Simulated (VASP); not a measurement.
# La (P6_3/mmc) in VASP: notebook, part 3 of 4

VASP 6.6.1.

## (4) Single point, LDA (19.61 Å³/atom)

Contents of INCAR:

```
ALGO     = Normal         # electronic algorithm
EDIFF    = 1E-7           # SCF threshold, eV
ENCUT    = 520            # plane-wave cutoff, eV
GGA      = CA             # functional
ISIF     = 2              # what is computed and relaxed
ISMEAR   = -1             # smearing method
LASPH    = T              # aspherical terms in the spheres
LCHARG   = F              # write CHGCAR
LREAL    = F              # projectors in reciprocal space
LWAVE    = F              # write WAVECAR
NBANDS   = 18             # bands
NELM     = 60             # most SCF steps
PREC     = Accurate       # precision mode
SIGMA    = 0.08           # smearing width, eV
```

Contents of KPOINTS:

```
k-points
0
Gamma
  12 12 7
```

Contents of POSCAR:

```
La
1.0
    2.9775938240      0.0000000000      0.0000000000
   -1.4887969120      2.5786718938      0.0000000000
    0.0000000000      0.0000000000      5.1077790476
La
2
Direct
    0.3333333333      0.6666666667      0.2500000000
    0.6666666667      0.3333333333      0.7500000000
```

Potentials or basis: VASP PAW LDA potentials, release 64 (La).

Run with:

```
cat potpaw_LDA.64/La/POTCAR > POTCAR
mpirun -np 1 vasp_std > vasp.out
```

OUTCAR:

```text
EDIFF = 1E-7
   ENCUT = 520
   GGA = CA
   ISIF = 2
   ISMEAR = -1
   LASPH = T
   LREAL = F
   NELM = 60
   PREC = Accurate

 ion  position               nearest neighbor table
   1  0.333  0.667  0.250-   2 3.08   2 3.08   2 3.08   2 3.08   2 3.08   2 3.08
   2  0.667  0.333  0.750-   1 3.08   1 3.08   1 3.08   1 3.08   1 3.08   1 3.08

  LATTYP: Found a hexagonal cell.
 ALAT       =     2.9775938240
 C/A-ratio  =     1.7154049039

  Lattice vectors:

 A1 = (   2.9775938240,   0.0000000000,   0.0000000000)
 A2 = (  -1.4887969120,   2.5786718938,   0.0000000000)
 A3 = (   0.0000000000,   0.0000000000,   5.1077790476)

Analysis of symmetry for initial positions (statically):
=====================================================================
 Subroutine PRICEL returns:
 Original cell was already a primitive cell.

 Routine SETGRP: Setting up the symmetry group for a
 hexagonal supercell.

 Subroutine GETGRP returns: Found 24 space group operations
 (whereof 12 operations were pure point group operations)
 out of a pool of 24 trial point group operations.

The static configuration has the point symmetry D_3d.
 The point group associated with its full space group is D_6h.

Analysis of symmetry for dynamics (positions and initial velocities):
=====================================================================
 Subroutine PRICEL returns:
 Original cell was already a primitive cell.

 Routine SETGRP: Setting up the symmetry group for a
 hexagonal supercell.

 Subroutine GETGRP returns: Found 24 space group operations
 (whereof 12 operations were pure point group operations)
 out of a pool of 24 trial point group operations.

The dynamic configuration has the point symmetry D_3d.
 The point group associated with its full space group is D_6h.

 Subroutine INISYM returns: Found 24 space group operations
 (whereof 12 operations are pure point group operations),
 and found     1 'primitive' translations

----------------------------------------------------------------------------------------

                                     Primitive cell

  volume of cell :      39.2187

  direct lattice vectors                    reciprocal lattice vectors
     2.977593824  0.000000000  0.000000000     0.335841642  0.193898263  0.000000000
    -1.488796912  2.578671894  0.000000000     0.000000000  0.387796525  0.000000000
     0.000000000  0.000000000  5.107779048     0.000000000  0.000000000  0.195779808

  length of vectors
     2.977593824  2.977593824  5.107779048     0.387796525  0.387796525  0.195779808

  position of ions in fractional coordinates (direct lattice)
     0.333333333  0.666666667  0.250000000
     0.666666667  0.333333333  0.750000000

  ion indices of the primitive-cell ions
   primitive index   ion index
                 1           1
                 2           2

----------------------------------------------------------------------------------------

 KPOINTS: k-points

Automatic generation of k-mesh.
 Grid dimensions read from file:
 generate k-points for:   12   12    7

 Generating k-lattice:

  Cartesian coordinates                     Fractional coordinates (reciprocal lattice)
     0.027986804  0.016158189  0.000000000     0.083333333  0.000000000  0.000000000
     0.000000000  0.032316377  0.000000000     0.000000000  0.083333333  0.000000000
     0.000000000  0.000000000  0.027968544     0.000000000  0.000000000  0.142857143

  Length of vectors
     0.032316377  0.032316377  0.027968544

  Shift w.r.t. Gamma in fractional coordinates (k-lattice)
     0.000000000  0.000000000  0.000000000

 Subroutine IBZKPT returns following result:
 ===========================================

 Found     76 irreducible k-points:

 Following reciprocal coordinates:
            Coordinates               Weight
  0.000000  0.000000  0.000000      1.000000
  0.083333 -0.000000  0.000000      6.000000
  0.166667  0.000000  0.000000      6.000000
  0.250000  0.000000  0.000000      6.000000
  0.333333 -0.000000  0.000000      6.000000
  0.416667  0.000000  0.000000      6.000000
[... 16 lines left out ...]
  0.250000  0.000000  0.142857     12.000000
  0.333333 -0.000000  0.142857     12.000000
 [... further k-points ...]
   k-points           NKPTS =     76   k-points in BZ     NKDIM =     76   number of bands    NBANDS=     18
   number of dos      NEDOS =    301   number of ions     NIONS =      2
   total plane-waves  NPLWV =  23040
   dimension x,y,z NGX =    24 NGY =   24 NGZ =   40
   dimension x,y,z NGXF=    48 NGYF=   48 NGZF=   80
   ions per type =               2
   NGX,Y,Z   is equivalent  to a cutoff of  13.40, 13.40, 13.02 a.u.
   NGXF,Y,Z  is equivalent  to a cutoff of  26.80, 26.80, 26.04 a.u.
 SYSTEM =  unknown system
   PREC   = accura    normal or accurate (medium, high low for compatibility)
   ISTART =      0    job   : 0-new  1-cont  2-samecut
   ICHARG =      2    charge: 1-file 2-atom 10-const
   ISPIN  =      1    spin polarized calculation?
   LNONCOLLINEAR =      F non collinear calculations
   LSORBIT =      F    spin-orbit coupling
   LASPH  =      T    aspherical Exc in radial PAW
   ENCUT  =  520.0 eV  38.22 Ry    6.18 a.u.   5.54  5.54  9.50*2*pi/ulx,y,z
   NELM   =     60;   NELMIN=  2; NELMDL= -5     # of ELM steps
   EDIFF  = 0.1E-06   stopping-criterion for ELM
   LREAL  =      F    real-space projection
   EDIFFG = 0.1E-05   stopping-criterion for IOM
   NSW    =      0    number of steps for IOM
   IBRION =     -1    ionic relax: 0-MD 1-quasi-New 2-CG
   NFREE  =      0    steps in history (QN), initial steepest desc. (CG)
   ISIF   =      2    stress and relaxation
   ISYM   =      2    0-nonsym 1-usesym 2-fastsym
   POTIM  = 0.5000    time-step for ionic-motion
   TEBEG  =    0.0;   TEEND  =   0.0 temperature during run
   PSTRESS=    0.0 pullay stress
   NELECT =      22.0000    total number of electrons
   NUPDOWN=      -1.0000    fix difference up-down
   EMIN   =  10.00;   EMAX   =-10.00  energy-range for DOS
   EFERMI =   0.00;   METHOD = LEGACY
   ISMEAR =    -1;   SIGMA  =   0.08  broadening in eV -4-tet -1-fermi 0-gaus
   EFERMI_NEDOS =   21; number of points for ismear=-14 and -15
   IALGO  =     38    algorithm
   IMIX   =      4    mixing-type and parameters
     AMIX     =   0.40;   BMIX     =  1.00
     AMIX_MAG =   1.60;   BMIX_MAG =  1.00
  volume/ion in A,a.u.               =      19.61       132.33
  Fermi-wavevector in a.u.,A,eV,Ry     =   1.350158  2.551428 24.802413  1.822926
  Thomas-Fermi vector in A             =   2.477685
   LORBIT       =      0    0 simple, 1 ext, 2 COOP (PROOUT), +10 PAW based schemes
   GGA     = CA    functional components
   LHFCALC =     F    Hartree Fock is set to
   AEXX    =    0.0000 exact exchange contribution
   IVDW    =     0    specifies the selected vdW correction
   LEPSILON=     F    determine dielectric tensor
   LRPA    =     F    only Hartree local field effects (RPA)
 non-spin polarized calculation
  energy-cutoff  :      520.00
  volume of cell :       39.22
 maximum number of plane-waves:      1080
 NGX is ok and might be reduce to    24
   NGX = 11   NGY = 11   NGZ = 19

 number of electron      21.9999999 magnetization

 Free energy of the ion-electron system (eV)
  ---------------------------------------------------
  ext. energy  EPLUGINS =         0.00000000
  ---------------------------------------------------
  free energy    TOTEN  =        -9.34658976 eV

  energy without entropy =       -9.30561671  energy(sigma->0) =       -9.32610324

 E-fermi :  15.9508     XC(G=0): -12.6531

 val. band max:       15.9365670919   @ k =   0.1667   0.0000   0.1429
 cond. band min:      15.9552702074   @ k =   0.3333   0.0833   0.1429
 fundamental gap:      0.0187031155
 Fermi energy:        15.9507872352

 k-point     1 :       0.0000    0.0000    0.0000
  band No.  band energies     occupation
      1     -17.6571      2.00000
      2     -16.1676      2.00000
      3      -3.6537      2.00000
      4       2.3727      2.00000
      5       2.3727      2.00000
      6       2.5567      2.00000
[... 10 lines left out ...]
     17      18.3899      0.00000
     18      18.4102      0.00000
[... 463 lines left out ...]
 k-point    24 :       0.3333   -0.0000    0.1429
  band No.  band energies     occupation
      1     -16.3958      2.00000
      2     -15.4980      2.00000
      3      -2.5285      2.00000
      4      -1.6053      2.00000
      5      -1.3309      2.00000
      6       1.0332      2.00000
[... 10 lines left out ...]
     17      18.7022      0.00000
     18      18.9513      0.00000

 [... further k-points ...]

------------------------ aborting loop because EDIFF is reached ----------------------------------------

  FORCE on cell =-STRESS in cart. coord.  units (eV):
  Direction    XX          YY          ZZ          XY          YZ          ZX
  --------------------------------------------------------------------------------------
  -------------------------------------------------------------------------------------
  Total        8.5673187      8.5673187      8.5386900      0.0000000      0.0000000      0.0000000
  in kB      349.9950152    349.9950152    348.8254665      0.0000000      0.0000000      0.0000000
  external PRESSURE =     349.6051656 kB  Pullay stress =       0.0000000 kB

 VOLUME and BASIS-vectors are now :
 -----------------------------------------------------------------------------
  energy-cutoff  :      520.00
  volume of cell :       39.22
      direct lattice vectors                 reciprocal lattice vectors
     2.977593824  0.000000000  0.000000000     0.335841642  0.193898263  0.000000000
    -1.488796912  2.578671894  0.000000000     0.000000000  0.387796525  0.000000000
     0.000000000  0.000000000  5.107779048     0.000000000  0.000000000  0.195779808

 POSITION                                       TOTAL-FORCE (eV/Angst)
 -----------------------------------------------------------------------------------
     -0.00000      1.71911      1.27694         0.000000     -0.000000      0.000000
      1.48880      0.85956      3.83083        -0.000000      0.000000      0.000000
 -----------------------------------------------------------------------------------
    total drift:                               -0.000000      0.000000     -0.000000

  FREE ENERGIE OF THE ION-ELECTRON SYSTEM (eV)
  ---------------------------------------------------
  free  energy   TOTEN  =        -9.3465897587 eV

  energy  without entropy=       -9.3056167118  energy(sigma->0) =       -9.32610324
```

Wall time 46 s (1 thread of Intel Xeon Platinum 8488C (Sapphire Rapids), shared host); peak memory 0.19 GiB.

What came out:

| Item | Value |
| --- | --- |
| Free energy | -9.3466 eV |
| Pressure | 35.0 GPa |
| Band gap on the k mesh | zero (bands 11 and 12 overlap by 3.10 eV) |

Levels at points of the mesh, in eV from the Fermi level:
```csv
k point,band 9,band 10,band 11,band 12,band 13,band 14
"(0.00, 0.00, 0.00)",-1.98,-0.63,0.21,1.47,1.62,1.62
"(0.50, 0.00, 0.00)",-3.82,-2.69,-1.40,1.28,1.63,1.86
```

Caveat: the cell stands under pressure; spin-orbit coupling is left out, which moves the levels of the heavy elements.

[end of part 3 of 4]
